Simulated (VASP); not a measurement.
# CuAu3 (Pm-3m) in VASP: electric field gradients with LDA

Aim: the electric field gradients of CuAu3 with LDA.

All numbers are computed with VASP 6.6.1; they aren't measurements. Logs are shortened: lines on timing, memory, paths and dates and some standing lists are left out, and cuts for length are marked.

**1. The cell of the first run**

The structure is cubic, space group Pm-3m (No. 221). The conventional cell has a = 3.980 Å, b = 3.980 Å, c = 3.980 Å, α = 90.00°, β = 90.00°, γ = 90.00°. Cu (site symmetry m-3m) has 12 Au at 2.81 Å within 3.7 Å. Within 3.7 Å of Au (site symmetry 4/mmm) lie 4 Cu at 2.81 Å and 8 Au at 2.81 Å.

**2. Electric field gradients, LDA**

File INCAR:

```
ALGO = Normal ; EDIFF = 1E-8
ENCUT = 520 ; GGA_COMPAT = False
ISIF = 2 ; ISMEAR = -1
LASPH = True ; LCHARG = False
LEFG = True ; LREAL = False
LWAVE = False ; NBANDS = 30
NELM = 120 ; PREC = Accurate
SIGMA = 0.05
```

File KPOINTS:

```
k-points
0
Gamma
  9 9 9
```

File POSCAR:

```
CuAu3
1.0
    3.9800000000      0.0000000000      0.0000000000
    0.0000000000      3.9800000000      0.0000000000
    0.0000000000      0.0000000000      3.9800000000
Cu Au
1 3
Direct
    0.0000000000      0.0000000000      0.0000000000
    0.0000000000      0.5000000000      0.5000000000
    0.5000000000      0.0000000000      0.5000000000
    0.5000000000      0.5000000000      0.0000000000
```

Potentials or basis: VASP PAW LDA potentials, release 64 (Cu, Au).

The run is started by

```bash
$ cat potpaw_LDA.64/Cu/POTCAR potpaw_LDA.64/Au/POTCAR > POTCAR
$ mpirun -np 1 vasp_std > vasp.out
```

OUTCAR:

```text
EDIFF = 1E-8
   ENCUT = 520
   ISIF = 2
   ISMEAR = -1
   LASPH = True
   LREAL = False
   NELM = 120
   PREC = Accurate

 ion  position               nearest neighbor table
   1  0.000  0.000  0.000-   2 2.81   3 2.81   4 2.81   2 2.81   3 2.81   2 2.81   4 2.81   2 2.81
                             3 2.81   4 2.81   3 2.81   4 2.81
   2  0.000  0.500  0.500-   1 2.81   3 2.81   4 2.81   1 2.81   4 2.81   1 2.81   3 2.81   1 2.81
                             3 2.81   4 2.81   4 2.81   3 2.81
   3  0.500  0.000  0.500-   1 2.81   2 2.81   4 2.81   1 2.81   4 2.81   2 2.81   4 2.81   4 2.81
                             1 2.81   2 2.81   1 2.81   2 2.81
   4  0.500  0.500  0.000-   1 2.81   2 2.81   3 2.81   2 2.81   3 2.81   1 2.81   3 2.81   3 2.81
                             1 2.81   2 2.81   2 2.81   1 2.81

  LATTYP: Found a simple cubic cell.
 ALAT       =     3.9800000000

  Lattice vectors:

 A1 = (   3.9800000000,   0.0000000000,   0.0000000000)
 A2 = (   0.0000000000,   3.9800000000,   0.0000000000)
 A3 = (   0.0000000000,   0.0000000000,   3.9800000000)

Analysis of symmetry for initial positions (statically):
=====================================================================
 Subroutine PRICEL returns:
 Original cell was already a primitive cell.

 Routine SETGRP: Setting up the symmetry group for a
 simple cubic supercell.

 Subroutine GETGRP returns: Found 48 space group operations
 (whereof 48 operations were pure point group operations)
 out of a pool of 48 trial point group operations.

The static configuration has the point symmetry O_h .

Analysis of symmetry for dynamics (positions and initial velocities):
=====================================================================
 Subroutine PRICEL returns:
 Original cell was already a primitive cell.

 Routine SETGRP: Setting up the symmetry group for a
 simple cubic supercell.

 Subroutine GETGRP returns: Found 48 space group operations
 (whereof 48 operations were pure point group operations)
 out of a pool of 48 trial point group operations.

The dynamic configuration has the point symmetry O_h .

 Subroutine INISYM returns: Found 48 space group operations
 (whereof 48 operations are pure point group operations),
 and found     1 'primitive' translations

----------------------------------------------------------------------------------------

                                     Primitive cell

  volume of cell :      63.0448

  direct lattice vectors                    reciprocal lattice vectors
     3.980000000  0.000000000  0.000000000     0.251256281  0.000000000  0.000000000
     0.000000000  3.980000000  0.000000000     0.000000000  0.251256281  0.000000000
     0.000000000  0.000000000  3.980000000     0.000000000  0.000000000  0.251256281

  length of vectors
     3.980000000  3.980000000  3.980000000     0.251256281  0.251256281  0.251256281

  position of ions in fractional coordinates (direct lattice)
     0.000000000  0.000000000  0.000000000
     0.000000000  0.500000000  0.500000000
     0.500000000  0.000000000  0.500000000
     0.500000000  0.500000000  0.000000000

  ion indices of the primitive-cell ions
   primitive index   ion index
                 1           1
                 2           2
                 3           3
                 4           4

----------------------------------------------------------------------------------------

 KPOINTS: k-points

Automatic generation of k-mesh.
 Grid dimensions read from file:
 generate k-points for:    9    9    9

 Generating k-lattice:

  Cartesian coordinates                     Fractional coordinates (reciprocal lattice)
     0.027917365  0.000000000  0.000000000     0.111111111  0.000000000  0.000000000
     0.000000000  0.027917365  0.000000000     0.000000000  0.111111111  0.000000000
     0.000000000  0.000000000  0.027917365     0.000000000  0.000000000  0.111111111

  Length of vectors
     0.027917365  0.027917365  0.027917365

  Shift w.r.t. Gamma in fractional coordinates (k-lattice)
[... 42 lines left out ...]
 SYSTEM =  unknown system
   PREC   = accura    normal or accurate (medium, high low for compatibility)
   ISTART =      0    job   : 0-new  1-cont  2-samecut
   ICHARG =      2    charge: 1-file 2-atom 10-const
   ISPIN  =      1    spin polarized calculation?
   LNONCOLLINEAR =      F non collinear calculations
   LSORBIT =      F    spin-orbit coupling
   LASPH  =      T    aspherical Exc in radial PAW
   ENCUT  =  520.0 eV  38.22 Ry    6.18 a.u.   7.40  7.40  7.40*2*pi/ulx,y,z
   NELM   =    120;   NELMIN=  2; NELMDL= -5     # of ELM steps
   EDIFF  = 0.1E-07   stopping-criterion for ELM
   LREAL  =      F    real-space projection
   EDIFFG = 0.1E-06   stopping-criterion for IOM
   NSW    =      0    number of steps for IOM
   IBRION =     -1    ionic relax: 0-MD 1-quasi-New 2-CG
   NFREE  =      0    steps in history (QN), initial steepest desc. (CG)
   ISIF   =      2    stress and relaxation
   ISYM   =      2    0-nonsym 1-usesym 2-fastsym
   POTIM  = 0.5000    time-step for ionic-motion
   TEBEG  =    0.0;   TEEND  =   0.0 temperature during run
   PSTRESS=    0.0 pullay stress
   NELECT =      44.0000    total number of electrons
   NUPDOWN=      -1.0000    fix difference up-down
   EMIN   =  10.00;   EMAX   =-10.00  energy-range for DOS
   EFERMI =   0.00;   METHOD = LEGACY
   ISMEAR =    -1;   SIGMA  =   0.05  broadening in eV -4-tet -1-fermi 0-gaus
   EFERMI_NEDOS =   21; number of points for ismear=-14 and -15
   IALGO  =     38    algorithm
   IMIX   =      4    mixing-type and parameters
     AMIX     =   0.40;   BMIX     =  1.00
     AMIX_MAG =   1.60;   BMIX_MAG =  1.00
  volume/ion in A,a.u.               =      15.76       106.36
  Fermi-wavevector in a.u.,A,eV,Ry     =   1.452143  2.744152 28.690859  2.108719
  Thomas-Fermi vector in A             =   2.569559
   LORBIT       =      0    0 simple, 1 ext, 2 COOP (PROOUT), +10 PAW based schemes
   GGA     = CA    functional components
   LHFCALC =     F    Hartree Fock is set to
   AEXX    =    0.0000 exact exchange contribution
   IVDW    =     0    specifies the selected vdW correction
   LEPSILON=     F    determine dielectric tensor
   LRPA    =     F    only Hartree local field effects (RPA)
 non-spin polarized calculation
  energy-cutoff  :      520.00
  volume of cell :       63.04
 maximum number of plane-waves:      1743
 NGX is ok and might be reduce to    30

 number of electron      44.0000040 magnetization

 Free energy of the ion-electron system (eV)
  ---------------------------------------------------
  ext. energy  EPLUGINS =         0.00000000
  ---------------------------------------------------
  free energy    TOTEN  =       -18.11488978 eV

  energy without entropy =      -18.10648710  energy(sigma->0) =      -18.11068844

 E-fermi :   9.0227     XC(G=0): -12.9874

 val. band max:        8.9770780856   @ k =   0.4444   0.4444   0.0000
 cond. band min:       9.0631511350   @ k =   0.3333   0.3333   0.2222
 fundamental gap:      0.0860730494
 Fermi energy:         9.0227034633

 k-point     1 :       0.0000    0.0000    0.0000
  band No.  band energies     occupation
      1      -0.9562      2.00000
      2       1.4985      2.00000
      3       2.3158      2.00000
      4       2.3158      2.00000
      5       2.3158      2.00000
      6       2.4393      2.00000
[... 781 lines left out ...]
     29      18.9408      0.00000
     30      19.8602      0.00000

 [... further k-points ...]

------------------------ aborting loop because EDIFF is reached ----------------------------------------

  FORCE on cell =-STRESS in cart. coord.  units (eV):
  Direction    XX          YY          ZZ          XY          YZ          ZX
  --------------------------------------------------------------------------------------
  -------------------------------------------------------------------------------------
  Total       -2.0121190     -2.0121190     -2.0121190     -0.0000000     -0.0000000      0.0000000
  in kB      -51.1346200    -51.1346200    -51.1346200     -0.0000000     -0.0000000      0.0000000
  external PRESSURE =     -51.1346200 kB  Pullay stress =       0.0000000 kB

 VOLUME and BASIS-vectors are now :
 -----------------------------------------------------------------------------
  energy-cutoff  :      520.00
  volume of cell :       63.04
      direct lattice vectors                 reciprocal lattice vectors
     3.980000000  0.000000000  0.000000000     0.251256281  0.000000000  0.000000000
     0.000000000  3.980000000  0.000000000     0.000000000  0.251256281  0.000000000
     0.000000000  0.000000000  3.980000000     0.000000000  0.000000000  0.251256281

 POSITION                                       TOTAL-FORCE (eV/Angst)
 -----------------------------------------------------------------------------------
      0.00000      0.00000      0.00000         0.000000      0.000000      0.000000
      0.00000      1.99000      1.99000         0.000000      0.000000      0.000000
      1.99000      0.00000      1.99000         0.000000      0.000000      0.000000
      1.99000      1.99000      0.00000         0.000000      0.000000      0.000000
 -----------------------------------------------------------------------------------
    total drift:                                0.000000      0.000000     -0.000000

  FREE ENERGIE OF THE ION-ELECTRON SYSTEM (eV)
  ---------------------------------------------------
  free  energy   TOTEN  =       -18.1148897763 eV

  energy  without entropy=      -18.1064871047  energy(sigma->0) =      -18.11068844

 Electric field gradients (V/A^2)
---------------------------------------------------------------------
 ion       V_xx      V_yy      V_zz      V_xy      V_xz      V_yz
---------------------------------------------------------------------
   1      -0.000    -0.000    -0.000     0.000     0.000     0.000
   2     -75.577    37.788    37.788     0.000    -0.000    -0.000
   3      37.788   -75.577    37.788    -0.000    -0.000     0.000
   4      37.788    37.788   -75.577     0.000     0.000    -0.000
---------------------------------------------------------------------

 Electric field gradients after diagonalization (V/A^2)
 (convention: |V_zz| > |V_xx| > |V_yy|)
----------------------------------------------------------------------
 ion       V_xx      V_yy      V_zz     asymmetry (V_yy - V_xx)/ V_zz
----------------------------------------------------------------------
   1      -0.000    -0.000    -0.000      -0.277
   2      37.788    37.788   -75.577       0.000
   3      37.788    37.788   -75.577       0.000
   4      37.788    37.788   -75.577       0.000
----------------------------------------------------------------------

           NMR quadrupolar parameters

 Cq : quadrupolar parameter    Cq=e*Q*V_zz/h
 eta: asymmetry parameters     (V_yy - V_xx)/ V_zz
 Q  : nuclear electric quadrupole moment in mb (millibarn)
----------------------------------------------------------------------
 ion       Cq(MHz)       eta       Q (mb)
----------------------------------------------------------------------
   1      -0.000      -0.277       1.000
   2      -0.183       0.000       1.000
   3      -0.183       0.000       1.000
   4      -0.183       0.000       1.000
----------------------------------------------------------------------
```

Wall time 59 s (1 thread of Intel Xeon 8481C, shared host); peak memory 0.19 GiB.

What came out:

```yaml
Free_energy: -18.1149 eV
Pressure: -5.1 GPa
Band_gap_on_the_k_mesh: zero (bands 22 and 23 overlap by 1.58 eV)
Largest_electric_field_gradient_by_atom: Cu -0.0; Au -75.6 V/Å²
```

Electric field gradients, principal values (V/Å²):
```csv
atom,least,middle,greatest (by size)
1 Cu,0.000,0.000,0.000
2 Au,37.788,37.788,-75.577
3 Au,37.788,37.788,-75.577
4 Au,37.788,37.788,-75.577
```

Caveat: the cell stands under tension; without QUAD_EFG the Cq values of the log hold for a quadrupole moment of 1 mb, not for the nuclei; spin-orbit coupling is left out, which moves the levels of the heavy elements.

The gap in the log of VASP goes by the Fermi energy; the results here count the filled bands.